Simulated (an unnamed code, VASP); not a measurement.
# One calculation of Na, two programs

```xyz
2
Lattice="3.7670 0.0000 0.0000 -1.8835 3.2623 0.0000 0.0000 0.0000 6.1540" Properties=species:S:1:pos:R:3 pbc="T T T"
Na    0.0000    2.3999    1.5385
Na    1.8835    1.0874    4.6155
```

Alike in both runs: task single point; functional PBEsol; k mesh 12 × 12 × 8; occupations gaussian, width 0.15 eV; no spin polarisation.

|  | VASP | unnamed code |
| --- | --- | --- |
| version | VASP 6.6.1 | unnamed code |
| potentials or method | VASP PAW PBE potentials, release 64 (Na_pv) | scalar-relativistic, plane waves, PAW |
| plane-wave cutoff (eV) | 520 | 420 |
| valence electrons in the cell | 14 | 18 |

```tsv
	VASP	unnamed code	unnamed code less VASP
gap on the k mesh at the Fermi level (eV)	none	none	-
pressure (GPa)	-0.3	-0.3	+0.03
traceless stress, the component that is largest in VASP (GPa)	0.17	0.17	0.000
rms of the force components (eV/Å)	0.019	0.019	0.0000
```

VASP's potentials were made for PBE, not for PBEsol. Atom by atom the forces differ by 0.000 eV/Å (rms over components). A gap of «none» marks a metal or a gap that the smearing closes. The functional is the same, so the differences come from potentials, cutoffs and numerics. VASP's potentials hold 14 valence electrons a cell and the unnamed code's 18, so a difference there can come from the potentials and not from the codes.

How long it took:

|  | VASP | unnamed code |
| --- | --- | --- |
| wall time | not given | 9.6 s |
| run on | 1 core | 1 thread |
| processor | Intel Xeon 8259CL | Arm Neoverse V1 |
| launch command | `mpirun -np 1 vasp_std > vasp.out` | `dft run input.yaml --threads 1 --pin off --max-ram 2560MiB --backend cpu --events-out ev --progress --plain --runs-dir out` |

Each time is that of a single run on a host shared with other jobs, which can slow it. A run may also have computed things that aren't shown. The unnamed code was a development build.
